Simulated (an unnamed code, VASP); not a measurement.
# InGaAs: VASP beside the unnamed code

```
In As Ga
1.0
     4.33535    0.00000    0.00000
    -2.16768    3.75453    0.00000
     0.00000    0.00000   17.66953
In As Ga
1 1 1
Direct
  0.33333 0.66667 0.26427
  0.66667 0.33333 0.22638
  0.44444 0.55556 0.42217
```

Alike in both runs: task single point; functional PBE; dispersion D3(BJ); k mesh 6 × 6 × 1; occupations gaussian, width 0.05 eV; collinear spin.

|  | VASP | unnamed code |
| --- | --- | --- |
| version | VASP 6.6.1 | unnamed code |
| potentials or method | VASP PAW PBE potentials, release 64 (In_d, As, Ga_d) | scalar-relativistic, plane waves, PAW |
| plane-wave cutoff (eV) | 400 | 420 |
| valence electrons in the cell | 31 | 41 |

The unnamed code gave:

| Quantity | Value |
| --- | --- |
| gap on the k mesh at the Fermi level (eV) | none |
| rms of the force components (eV/Å) | 0.195 |
| net moment per atom (μB) | 0.00 |
| work function, face that differs most (eV) | 4.68 |

Estimate VASP's values.

gap on the k mesh at the Fermi level (eV): none; rms of the force components (eV/Å): 0.194; net moment per atom (μB): 0.00; work function, face that differs most (eV): 4.68.

Atom by atom the forces differ by 0.002 eV/Å (rms over components). A gap of «none» marks a metal or a gap that the smearing closes. VASP's potentials hold 31 valence electrons a cell and the unnamed code's 41, so a difference there can come from the potentials and not from the codes. The unnamed code's warnings: seeded moment not kept, stability check not made.

Time and hardware:

|  | VASP | unnamed code |
| --- | --- | --- |
| wall time | not given | 32 s |
| run on | 1 core | 1 thread |
| processor | Intel Xeon 8259CL | Arm Neoverse V2 |
| launch command | `mpirun -np 1 vasp_std > vasp.out` | `dft run input.yaml --threads 1 --pin off --max-ram 3072MiB --backend cpu --events-out ev --progress --plain --runs-dir out` |

Each time is that of a single run on a host shared with other jobs, which can slow it. A time includes anything else that the run computed. The unnamed code was a development build.
